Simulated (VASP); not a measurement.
Set up this calculation in VASP 6.6.1, as the native input.

```yaml
Task: single point
Functional: PBE
Potentials_or_basis: VASP PAW PBE potentials, release 64 (Sb, I)
Cutoff: 400 eV
k_mesh: 2 × 2 × 2
Occupations: methfessel-paxton, width 0.15 eV
Spin: no spin polarisation
Dipole_correction: no
Further_INCAR_settings: ALGO = Normal; EDIFF = 1e-06; NBANDS = 32
```

The structure of SbI6 lies in POSCAR:

```
SbI6
1.0
    3.7132516800      6.4315405600      0.0000003100
   -3.7132516800      6.4315405600      0.0000003100
    0.0000000000     -4.2876940400      6.9168437900
Sb I
1 6
Direct
   -0.0806861110     -0.1605301468      0.5387354678
    0.3743695918     -0.0331794058      0.3224020900
    0.8311598479      0.4107124518      0.2599831180
   -0.1558648903      0.8194231623      0.0850240098
    0.5982849752      0.9206832674      0.7228400237
    0.2974892463      0.6094748319      0.7696470935
    0.9596277464      0.2491628419      0.7470338759
```

The input as run:

INCAR

```
SYSTEM = SbI6
PREC = Accurate
ENCUT = 400
EDIFF = 1E-6
ISMEAR = 1
SIGMA = 0.15
LREAL = .FALSE.
LASPH = .TRUE.
NELM = 120
ALGO = Normal
ISIF = 2
LWAVE = .FALSE.
LCHARG = .FALSE.
GGA = PE
NBANDS = 32
GGA_COMPAT = .FALSE.
```

KPOINTS

```
Automatic mesh
0
G
  2 2 2
  0 0 0
```

Potentials or basis: VASP PAW PBE potentials, release 64 (Sb, I).

The run is started by

```console
$ cat potpaw_PBE.64/Sb/POTCAR potpaw_PBE.64/I/POTCAR > POTCAR
$ mpirun -np 1 vasp_std > vasp.out
```

Results of the run:

```json
{
  "Pressure": "0.4 GPa",
  "Largest force": "0.050 eV/Å",
  "Band gap on the k mesh": "zero (an odd number of electrons rules out a gap without spin polarisation)"
}
```

Caveat: the k points lie up to 0.51 Å⁻¹ apart, too coarse for converged energies and pressures of a metal; spin-orbit coupling is left out, which moves the levels of the heavy elements; an odd number of electrons without spin polarisation forces a metal; a magnetic or distorted state may lie lower.

Wall time 100 s on 1 thread of Intel(R) Xeon(R) Processor (Emerald Rapids) (shared host), peak memory 0.35 GiB.
